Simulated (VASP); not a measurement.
Input of a VASP 6.6.1 run:

Contents of INCAR:

```
SYSTEM = CuI
ALGO = Normal ; EDIFF = 1E-6
ENCUT = 520 ; GGA = PE
ISIF = 2 ; ISMEAR = -1
LASPH = .True. ; LCHARG = .False.
LREAL = .False. ; LWAVE = .False.
NBANDS = 16 ; NELM = 100
PREC = Accurate ; SIGMA = 0.02
```

The input KPOINTS:

```
k-points
0
Gamma
  8 8 8
  0 0 0
```

POSCAR

```
CuI
1.0
   -0.0180721737      3.0090169160      3.0090169160
    3.0090169160     -0.0180721737      3.0090169160
    3.0090169160      3.0090169160     -0.0180721737
Cu I
1 1
Direct
   -0.0006676841     -0.0006676841     -0.0006676841
    0.2506676841      0.2506676841      0.2506676841
```

Potentials or basis: VASP PAW PBE potentials, release 64 (Cu, I).

The run is started by

```sh
$ cat potpaw_PBE.64/Cu/POTCAR potpaw_PBE.64/I/POTCAR > POTCAR
$ mpirun -np 1 vasp_std > vasp.out
```

Problem. Estimate the pressure.

Solution. 0.9 GPa.

Problem. Estimate the band gap on the k mesh.

Solution. 1.17 eV.

Stress tensor (GPa, compression positive):
```
0.87 0.13 0.13
0.13 0.87 0.13
0.13 0.13 0.87
```

Caveat: the cell differs from its parent crystal (epitaxial 111 strain +0.5%); spin-orbit coupling is left out, which moves the levels of the heavy elements.

Time and hardware: the PBE single point behind this (2 atoms in its input) took 64 s on one MPI rank of Intel Xeon 8259CL. The host was shared, so the time is rough.
